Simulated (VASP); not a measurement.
## Si: single point with HSE06

Si:

```
Si
1.0
     0.00000    2.77370    2.77370
     2.77370    0.00000    2.77370
     2.77370    2.77370    0.00000
Si
2
Direct
  0.75000 0.75000 0.75000
  0.50000 0.50000 0.50000
```

```json
{
 "Program": "VASP 6.6.1",
 "Task": "single point",
 "Functional": "HSE06",
 "Potentials or basis": "VASP PAW PBE potentials, release 64 (Si)",
 "Cutoff": "520 eV",
 "k mesh": "6 × 6 × 6",
 "Occupations": "gaussian, width 0.02 eV",
 "Spin": "no spin polarisation",
 "Dipole correction": "no",
 "Grid for exact exchange (PRECFOCK)": "Normal",
 "Further INCAR settings": "ALGO = Normal; EDIFF = 1e-06; NBANDS = 11",
 "Share of exact exchange": "0.25",
 "Screening parameter": "0.2079 1/Å"
}
```

```json
{
  "Pressure": "-5.4 GPa",
  "Band gap on the k mesh": "1.39 eV (least direct gap 3.24 eV)"
}
```

Levels at points of the mesh, in eV from the valence-band top:
```csv
k point,band 1,band 2,band 3,band 4,band 5,band 6,band 7,band 8
"(0.00, 0.00, 0.00)",-12.83,0.00,0.00,0.00,3.29,3.29,3.29,3.54
"(0.50, 0.00, 0.00)",-10.40,-7.40,-1.25,-1.25,1.99,4.15,4.15,8.52
"(0.50, 0.50, 0.00)",-8.45,-8.45,-2.95,-2.95,1.41,1.41,10.92,10.92
```

Wall time 3.7 min on 1 thread of Intel(R) Xeon(R) 6975P-C (Granite Rapids), on a shared host, peak memory 0.27 GiB.

Caveat: the cell stands under tension; the PAW data sets were made with another functional, which shifts forces and pressure a little. A k mesh can miss the band edges.
